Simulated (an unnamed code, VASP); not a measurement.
One calculation of Al3InAs4, two programs

```xyz
8
Lattice="0.0000 2.9408 -2.8863 -2.9411 -5.8809 -2.8855 -5.8819 2.9402 2.8857" Properties=species:S:1:pos:R:3 pbc="T T T"
In   -2.9330    0.0032   -2.8836
Al    0.0386    0.0042    0.0029
Al   -5.8835    0.0000    0.0010
Al   -2.9824    2.9339   -0.0062
As   -4.5524   -1.4750   -1.4480
As   -1.3910    1.5490   -1.3659
As   -7.2747    1.4143   -1.4978
As   -4.4315    1.4517    1.4247
```

Change from the starting cell: strained cell.

Alike in both runs: functional PBEsol; k mesh 8 × 4 × 4; occupations gaussian, width 0.02 eV; no spin polarisation.

The unnamed code relaxed the structure, and its values are those at the end. VASP's run is a single point on that final structure, the one shown.

|  | VASP | unnamed code |
| --- | --- | --- |
| version | VASP 6.6.1 | unnamed code |
| potentials or method | VASP PAW PBE potentials, release 64 (In_d, Al, As) | scalar-relativistic, plane waves, PAW |
| plane-wave cutoff (eV) | 500 | 420 |
| valence electrons in the cell | 42 | 82 |

The unnamed code gave:

```
gap on the k mesh at the Fermi level (eV) : 0.89
least direct gap on the mesh (eV)         : 0.89
pressure (GPa)                            : -2.3
rms of the force components (eV/Å)        : 0.000
```

Estimate VASP's values.

gap on the k mesh at the Fermi level (eV): 0.90; least direct gap on the mesh (eV): 0.90; pressure (GPa): -2.2; rms of the force components (eV/Å): 0.003.

VASP's potentials were made for PBE, not for PBEsol, and the unnamed code warns of the same on its side. The functional is the same, so the differences come from potentials, cutoffs and numerics. VASP's potentials hold 42 valence electrons a cell and the unnamed code's 82, so a difference there can come from the potentials and not from the codes. The unnamed code's warnings: stress scf threshold loose.

Time and hardware:

- unnamed code: 19 s of wall time on 8 threads of an Intel Xeon Platinum 8488C (Sapphire Rapids), started by `dft run input.yaml --threads 8 --pin off --max-ram 20480MiB --backend cpu --events-out ev --progress --plain --runs-dir out`.

Each time is that of a single run on a shared host, so it is rough. The unnamed code's time covers its whole relaxation, of 4 steps. The unnamed code was a development build. These times show the scale of the cost.
